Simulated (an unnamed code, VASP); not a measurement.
**Ru: VASP and the unnamed code over several settings**

```xyz
2
Lattice="2.7589 0.0000 0.0000 -1.3794 2.3893 0.0000 0.0000 0.0000 4.3659" Properties=species:S:1:pos:R:3 pbc="T T T"
Ru    1.3794    0.7964    3.2744
Ru    0.0000    1.5928    1.0915
```

Single points on this cell with VASP 6.6.1 and the unnamed code. Each row is one pair of runs. Alike in all rows: spin: off; smearing: fermi-dirac, width 0.05 eV; the unnamed code's potentials, cutoff: unnamed-code PAW, 500 eV.

```csv
level,k mesh,"VASP's potentials, cutoff","gap on the k mesh at the Fermi level (eV), VASP","gap on the k mesh at the Fermi level (eV), the unnamed code","pressure (GPa), VASP","pressure (GPa), the unnamed code"
r2SCAN,11 × 11 × 6,"VASP PAW PBE potentials, release 64 (Ru_sv), 620 eV",none,none,-18.5,-18.6
r2SCANh,6 × 6 × 3,"VASP PAW PBE potentials, release 64 (Ru_pv), 520 eV",none,none,-21.5,-22.5
r2SCAN+rVV10,11 × 11 × 6,"VASP PAW PBE potentials, release 64 (Ru_sv), 620 eV",none,none,-20.7,-21.1
```

Pressure (GPa): the two programs differ by at most 0.99.

VASP's potentials hold 28 valence electrons a cell and the unnamed code's 32 in some rows, so a difference there can come from the potentials and not from the codes.

A gap of «none» marks a metal or a gap that the smearing closes.

The k mesh is coarse in some rows, so the values compare programs but aren't converged.

Wall times: r2SCAN single point in the unnamed code, 2.9 s on one thread. Between them, the runs used 1 to 2 threads of various AMD EPYC, Arm Neoverse and Intel Xeon processors. The hosts were shared, so the times are rough. The unnamed code was a development build.
